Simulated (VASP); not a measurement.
# InCuO (I-4m2) in VASP: single point with PBE

Aim: the single point of InCuO with PBE.

Everything below comes from runs of VASP 6.6.1. Logs are shortened: lines on timing, memory, paths and dates and some standing lists are left out, and cuts for length are marked.

### Step 1. The cell of the first run

Symmetry: I-4m2, No. 119, tetragonal system. The conventional cell has a = 8.441 Å, b = 8.441 Å, c = 5.967 Å, α = 90.00°, β = 90.00°, γ = 90.00°. Within 3.0 Å of In (site symmetry m) lie 3 O at 2.28 to 2.59 Å and 2 Cu at 2.97 Å. Within 2.6 Å of Cu (site symmetry 2) lie 2 O at 1.88 Å and 2 Cu at 2.58 Å. O (site symmetry m) has 2 Cu at 1.88 Å and 3 In at 2.28 to 2.59 Å within 2.6 Å.

### Step 2. Single point, PBE, collinear spin

Input file INCAR:

```
PREC = Accurate
ENCUT = 600
EDIFF = 1E-6
ISMEAR = 0
SIGMA = 0.1
LREAL = False
LASPH = True
NELM = 200
ALGO = Normal
ISIF = 2
LWAVE = False
LCHARG = False
ISPIN = 2
MAGMOM = 0 0 0 0 1 1 1 1 0 0 0 0
LORBIT = 11
LMAXMIX = 4
GGA = PE
NBANDS = 76
GGA_COMPAT = False
```

Input file KPOINTS:

```
Automatic mesh
0
Gamma
  4 4 4
```

Input file POSCAR:

```
InCuO
1.0
   -4.2203686038      4.2203686038      2.9835508709
    4.2203686038     -4.2203686038      2.9835508709
    4.2203686038      4.2203686038     -2.9835508709
In Cu O
4 4 4
Direct
    0.5017744191      0.2137659158      0.7119914967
    0.2102170776      0.4982255809      0.7119914967
    0.5017744191      0.7897829224      0.2880085033
    0.7862340842      0.4982255809      0.2880085033
    0.1526943210      0.8473056790      0.0000000000
    0.8473056790      0.8473056790      0.6946113581
    0.8473056790      0.1526943210      0.0000000000
    0.1526943210      0.1526943210      0.3053886419
    0.4087492671      0.1157658729      0.2929833942
    0.8842341271      0.5912507329      0.7070166058
    0.8227824787      0.1157658729      0.7070166058
    0.8842341271      0.1772175213      0.2929833942
```

Potentials or basis: VASP PAW PBE potentials, release 64 (In_d, Cu, O).

Run with:

```bash
> cat potpaw_PBE.64/In_d/POTCAR potpaw_PBE.64/Cu/POTCAR potpaw_PBE.64/O/POTCAR > POTCAR
> mpirun -np 1 vasp_std > vasp.out
```

OUTCAR:

```text
PREC = Accurate
   ENCUT = 600
   EDIFF = 1E-6
   ISMEAR = 0
   LREAL = False
   LASPH = True
   NELM = 200
   ISIF = 2
   ISPIN = 2
   LORBIT = 11
   GGA = PE

 ion  position               nearest neighbor table
   1  0.502  0.214  0.712-  10 2.28   9 2.59  11 2.59   7 2.97   8 2.97   2 3.44   4 3.44   3 3.58
                             4 3.90   2 3.90   4 3.93   2 3.93
   2  0.210  0.498  0.712-  11 2.28  10 2.59  12 2.59   5 2.97   8 2.97   1 3.44   3 3.44   4 3.58
                             1 3.90   3 3.90   3 3.93   1 3.93
   3  0.502  0.790  0.288-  12 2.28  11 2.59   9 2.59   5 2.97   6 2.97   4 3.44   2 3.44   1 3.58
                             2 3.90   4 3.90   2 3.93   4 3.93
   4  0.786  0.498  0.288-   9 2.28  10 2.59  12 2.59   7 2.97   6 2.97   3 3.44   1 3.44   2 3.58
                             1 3.90   3 3.90   1 3.93   3 3.93
   5  0.153  0.847  0.000-   9 1.88  10 1.88   6 2.58   8 2.58   2 2.97   3 2.97
   6  0.847  0.847  0.695-  10 1.88  11 1.88   5 2.58   7 2.58   4 2.97   3 2.97
   7  0.847  0.153  0.000-  11 1.88  12 1.88   6 2.58   8 2.58   1 2.97   4 2.97
   8  0.153  0.153  0.305-   9 1.88  12 1.88   5 2.58   7 2.58   1 2.97   2 2.97
   9  0.409  0.116  0.293-   8 1.88   5 1.88   4 2.28   3 2.59   1 2.59
  10  0.884  0.591  0.707-   6 1.88   5 1.88   1 2.28   2 2.59   4 2.59
  11  0.823  0.116  0.707-   7 1.88   6 1.88   2 2.28   1 2.59   3 2.59
  12  0.884  0.177  0.293-   7 1.88   8 1.88   3 2.28   2 2.59   4 2.59

  LATTYP: Found a body centered tetragonal cell.
 ALAT       =     8.4407372076
 C/A-ratio  =     0.7069408270

  Lattice vectors:

 A1 = (  -4.2203686038,   4.2203686038,   2.9835508709)
 A2 = (   4.2203686038,  -4.2203686038,   2.9835508709)
 A3 = (   4.2203686038,   4.2203686038,  -2.9835508709)

Analysis of symmetry for initial positions (statically):
=====================================================================
 Subroutine PRICEL returns:
 Original cell was already a primitive cell.

 Routine SETGRP: Setting up the symmetry group for a
 body centered tetragonal supercell.

 Subroutine GETGRP returns: Found  8 space group operations
 (whereof  8 operations were pure point group operations)
 out of a pool of 16 trial point group operations.

The static configuration has the point symmetry D_2d.

Analysis of symmetry for dynamics (positions and initial velocities):
=====================================================================
 Subroutine PRICEL returns:
 Original cell was already a primitive cell.

 Routine SETGRP: Setting up the symmetry group for a
 body centered tetragonal supercell.

 Subroutine GETGRP returns: Found  8 space group operations
 (whereof  8 operations were pure point group operations)
 out of a pool of 16 trial point group operations.

The dynamic configuration has the point symmetry D_2d.

Analysis of structural, dynamic, and magnetic symmetry:
=====================================================================
 Subroutine PRICEL returns:
 Original cell was already a primitive cell.

 Routine SETGRP: Setting up the symmetry group for a
 body centered tetragonal supercell.

 Subroutine GETGRP returns: Found  8 space group operations
 (whereof  8 operations were pure point group operations)
 out of a pool of 16 trial point group operations.

The overall configuration has the point symmetry D_2d.

 Subroutine INISYM returns: Found  8 space group operations
 (whereof  8 operations are pure point group operations),
 and found     1 'primitive' translations

----------------------------------------------------------------------------------------

                                     Primitive cell

  volume of cell :     212.5662

  direct lattice vectors                    reciprocal lattice vectors
    -4.220368604  4.220368604  2.983550871     0.000000000  0.118473064  0.167585545
     4.220368604 -4.220368604  2.983550871     0.118473064  0.000000000  0.167585545
     4.220368604  4.220368604 -2.983550871     0.118473064  0.118473064  0.000000000

  length of vectors
     6.672675483  6.672675483  6.672675483     0.205233482  0.205233482  0.167546214

  position of ions in fractional coordinates (direct lattice)
     0.501774419  0.213765916  0.711991497
     0.210217078  0.498225581  0.711991497
     0.501774419  0.789782922  0.288008503
     0.786234084  0.498225581  0.288008503
     0.152694321  0.847305679  0.000000000
     0.847305679  0.847305679  0.694611358
     0.847305679  0.152694321  0.000000000
     0.152694321  0.152694321  0.305388642
     0.408749267  0.115765873  0.292983394
     0.884234127  0.591250733  0.707016606
     0.822782479  0.115765873  0.707016606
     0.884234127  0.177217521  0.292983394

  ion indices of the primitive-cell ions
   primitive index   ion index
                 1           1
                 2           2
                 3           3
                 4           4
                 5           5
                 6           6
                 7           7
                 8           8
                 9           9
[... 42 lines left out ...]
 -0.250000  0.500000  0.250000      8.000000
 -0.250000 -0.250000  0.250000      2.000000
  0.500000  0.500000  0.500000      1.000000
   k-points           NKPTS =     13   k-points in BZ     NKDIM =     13   number of bands    NBANDS=     76
   number of dos      NEDOS =    301   number of ions     NIONS =     12
   total plane-waves  NPLWV = 157464
   dimension x,y,z NGX =    54 NGY =   54 NGZ =   54
   dimension x,y,z NGXF=   108 NGYF=  108 NGZF=  108
   ions per type =               4   4   4
   NGX,Y,Z   is equivalent  to a cutoff of  13.45, 13.45, 13.45 a.u.
   NGXF,Y,Z  is equivalent  to a cutoff of  26.91, 26.91, 26.91 a.u.
 SYSTEM =  unknown system
   PREC   = accura    normal or accurate (medium, high low for compatibility)
   ISTART =      0    job   : 0-new  1-cont  2-samecut
   ICHARG =      2    charge: 1-file 2-atom 10-const
   ISPIN  =      2    spin polarized calculation?
   LNONCOLLINEAR =      F non collinear calculations
   LSORBIT =      F    spin-orbit coupling
   LASPH  =      T    aspherical Exc in radial PAW
   ENCUT  =  600.0 eV  44.10 Ry    6.64 a.u.  13.33 13.33 13.33*2*pi/ulx,y,z
   NELM   =    200;   NELMIN=  2; NELMDL= -5     # of ELM steps
   EDIFF  = 0.1E-05   stopping-criterion for ELM
   LREAL  =      F    real-space projection
   EDIFFG = 0.1E-04   stopping-criterion for IOM
   NSW    =      0    number of steps for IOM
   IBRION =     -1    ionic relax: 0-MD 1-quasi-New 2-CG
   NFREE  =      0    steps in history (QN), initial steepest desc. (CG)
   ISIF   =      2    stress and relaxation
   ISYM   =      2    0-nonsym 1-usesym 2-fastsym
   POTIM  = 0.5000    time-step for ionic-motion
   TEBEG  =    0.0;   TEEND  =   0.0 temperature during run
   PSTRESS=    0.0 pullay stress
   NELECT =     120.0000    total number of electrons
   NUPDOWN=      -1.0000    fix difference up-down
   EMIN   =  10.00;   EMAX   =-10.00  energy-range for DOS
   EFERMI =   0.00;   METHOD = LEGACY
   ISMEAR =     0;   SIGMA  =   0.10  broadening in eV -4-tet -1-fermi 0-gaus
   EFERMI_NEDOS =   21; number of points for ismear=-14 and -15
   IALGO  =     38    algorithm
   IMIX   =      4    mixing-type and parameters
     AMIX     =   0.40;   BMIX     =  1.00
     AMIX_MAG =   1.60;   BMIX_MAG =  1.00
  volume/ion in A,a.u.               =      17.71       119.54
  Fermi-wavevector in a.u.,A,eV,Ry     =   1.353019  2.556835 24.907641  1.830660
  Thomas-Fermi vector in A             =   2.480309
   LORBIT       =     11    0 simple, 1 ext, 2 COOP (PROOUT), +10 PAW based schemes
   GGA     = PE    functional components
   LHFCALC =     F    Hartree Fock is set to
   AEXX    =    0.0000 exact exchange contribution
   IVDW    =     0    specifies the selected vdW correction
   LEPSILON=     F    determine dielectric tensor
   LRPA    =     F    only Hartree local field effects (RPA)
 spin polarized calculation
 Gauss-broadening in eV      SIGMA  =   0.10
  energy-cutoff  :      600.00
  volume of cell :      212.57
 maximum number of plane-waves:      7167
 NGX is ok and might be reduce to    54

 number of electron     120.0000035 magnetization      -0.0006585

 number of electron     120.0000035 magnetization       0.0001492

 Free energy of the ion-electron system (eV)
  ---------------------------------------------------
  ext. energy  EPLUGINS =         0.00000000
  ---------------------------------------------------
  free energy    TOTEN  =       -51.49811899 eV

  energy without entropy =      -51.49811442  energy(sigma->0) =      -51.49811671

 E-fermi :   5.4042     XC(G=0): -10.1525

 val. band max:        5.1364686108   @ k =   0.2500   0.2500   0.2500
 cond. band min:       5.6634557638   @ k =   0.2500   0.2500   0.2500
 fundamental gap:      0.5269871530
 Fermi energy:         5.4041571910

 spin component 1

 k-point     1 :       0.0000    0.0000    0.0000
  band No.  band energies     occupation
      1     -13.8698      1.00000
      2     -13.5096      1.00000
      3     -13.5096      1.00000
      4     -13.2309      1.00000
      5      -9.0149      1.00000
      6      -8.9917      1.00000
[... 964 lines left out ...]
     71      10.0983      0.00000
     72      10.0983      0.00000
 Fermi energy:         5.4041571910

 spin component 2

 k-point     1 :       0.0000    0.0000    0.0000
  band No.  band energies     occupation
      1     -13.8698      1.00000
      2     -13.5096      1.00000
      3     -13.5096      1.00000
      4     -13.2309      1.00000
      5      -9.0149      1.00000
      6      -8.9917      1.00000
[... 964 lines left out ...]
     71      10.0983      0.00000
     72      10.0983      0.00000
 [bands above 72 left out]

------------------------ aborting loop because EDIFF is reached ----------------------------------------

  FORCE on cell =-STRESS in cart. coord.  units (eV):
  Direction    XX          YY          ZZ          XY          YZ          ZX
  --------------------------------------------------------------------------------------
  -------------------------------------------------------------------------------------
  Total        0.0673312      0.0673312      0.4883773      0.0000000      0.0000000      0.0000000
  in kB        0.5074965      0.5074965      3.6810508      0.0000000      0.0000000      0.0000000
  external PRESSURE =       1.5653479 kB  Pullay stress =       0.0000000 kB

 VOLUME and BASIS-vectors are now :
 -----------------------------------------------------------------------------
  energy-cutoff  :      600.00
  volume of cell :      212.57
      direct lattice vectors                 reciprocal lattice vectors
    -4.220368604  4.220368604  2.983550871     0.000000000  0.118473064  0.167585545
     4.220368604 -4.220368604  2.983550871     0.118473064  0.000000000  0.167585545
     4.220368604  4.220368604 -2.983550871     0.118473064  0.118473064  0.000000000

 POSITION                                       TOTAL-FORCE (eV/Angst)
 -----------------------------------------------------------------------------------
      1.78936      4.22037      0.01059        -0.021109     -0.000000      0.010997
      4.22037      1.78936     -0.01059        -0.000000     -0.021109     -0.010997
      2.43100      0.00000      2.99414         0.021109     -0.000000      0.010997
      0.00000      2.43100      2.97296        -0.000000      0.021109     -0.010997
      2.93152     -2.93152      2.98355        -0.022884      0.022884      0.000000
      2.93152      2.93152      2.98355        -0.022884     -0.022884      0.000000
     -2.93152      2.93152      2.98355         0.022884     -0.022884      0.000000
      1.28885      1.28885      0.00000         0.022884      0.022884      0.000000
      0.00000      2.47300      0.69079        -0.000000      0.052591      0.047134
      1.74737      4.22037      2.29276        -0.052591     -0.000000     -0.047134
      0.00000      5.96774      0.69079        -0.000000     -0.052591      0.047134
     -1.74737      4.22037      2.29276         0.052591     -0.000000     -0.047134
 -----------------------------------------------------------------------------------
    total drift:                                0.000000     -0.000000      0.000000

  FREE ENERGIE OF THE ION-ELECTRON SYSTEM (eV)
  ---------------------------------------------------
  free  energy   TOTEN  =       -51.4981189937 eV

  energy  without entropy=      -51.4981144203  energy(sigma->0) =      -51.49811671

 total charge

# of ion       s       p       d       tot
------------------------------------------
    1        1.008   0.363   9.879  11.250
    2        1.008   0.363   9.879  11.250
    3        1.008   0.363   9.879  11.250
    4        1.008   0.363   9.879  11.250
    5        0.429   0.326   9.216   9.972
    6        0.429   0.326   9.216   9.972
    7        0.429   0.326   9.216   9.972
    8        0.429   0.326   9.216   9.972
    9        1.566   3.392   0.000   4.957
   10        1.566   3.392   0.000   4.957
   11        1.566   3.392   0.000   4.957
   12        1.566   3.392   0.000   4.957
--------------------------------------------------
tot         12.015  16.321  76.382 104.718

 magnetization (x)

# of ion       s       p       d       tot
------------------------------------------
    1       -0.000   0.000  -0.000  -0.000
    2       -0.000   0.000  -0.000  -0.000
    3       -0.000   0.000  -0.000  -0.000
    4       -0.000   0.000  -0.000  -0.000
    5        0.000   0.000  -0.000  -0.000
    6        0.000   0.000  -0.000  -0.000
    7        0.000   0.000  -0.000  -0.000
    8        0.000   0.000  -0.000  -0.000
    9       -0.000  -0.000   0.000  -0.000
   10       -0.000  -0.000   0.000  -0.000
   11       -0.000  -0.000   0.000  -0.000
   12       -0.000  -0.000   0.000  -0.000
--------------------------------------------------
tot         -0.000  -0.000  -0.000  -0.000
```

Run time: 39 min. Hardware: 1 thread of Intel Xeon 8259CL, shared host; peak memory 0.75 GiB.

What came out:

| Item | Value |
| --- | --- |
| Free energy | -51.4981 eV |
| Pressure | 0.2 GPa |
| Largest force | 0.071 eV/Å |
| Band gap on the k mesh | 0.53 eV |
| Net moment | 0.00 μB per cell |
| Valence electrons inside the program's atomic spheres | In 11.25; Cu 9.97; O 4.96 |

Forces in eV/Å, atoms in the order of the input:
```
In  -0.021  0.000  0.011
In   0.000 -0.021 -0.011
In   0.021  0.000  0.011
In   0.000  0.021 -0.011
Cu  -0.023  0.023  0.000
Cu  -0.023 -0.023  0.000
Cu   0.023 -0.023  0.000
Cu   0.023  0.023  0.000
O    0.000  0.053  0.047
O   -0.053  0.000 -0.047
O    0.000 -0.053  0.047
O    0.053  0.000 -0.047
```

Levels at points of the mesh, in eV from the valence-band top:
Spin up:
```
           k point  band 57  band 58  band 59  band 60  band 61  band 62  band 63  band 64
(0.00, 0.00, 0.00)    -1.32    -0.95    -0.95    -0.13     1.17     2.04     2.20     2.22
(0.50, 0.00, 0.00)    -1.22    -0.77    -0.32    -0.30     0.78     1.04     1.57     2.80
(0.50, 0.50, 0.00)    -1.05    -0.96    -0.70    -0.69     0.82     1.68     2.71     2.91
(0.50, 0.50, 0.50)    -1.24    -1.10    -0.01    -0.01     1.89     1.98     2.39     2.83
```
Spin down:
| k point | band 57 | band 58 | band 59 | band 60 | band 61 | band 62 | band 63 | band 64 |
| --- | --- | --- | --- | --- | --- | --- | --- | --- |
| (0.00, 0.00, 0.00) | -1.32 | -0.95 | -0.95 | -0.13 | 1.17 | 2.04 | 2.20 | 2.22 |
| (0.50, 0.00, 0.00) | -1.22 | -0.77 | -0.32 | -0.30 | 0.78 | 1.04 | 1.57 | 2.80 |
| (0.50, 0.50, 0.00) | -1.05 | -0.96 | -0.70 | -0.69 | 0.82 | 1.68 | 2.71 | 2.91 |
| (0.50, 0.50, 0.50) | -1.24 | -1.10 | -0.01 | -0.01 | 1.89 | 1.98 | 2.39 | 2.83 |

Caveat: spin-orbit coupling is left out, which moves the levels of the heavy elements. A k mesh can miss the band edges.
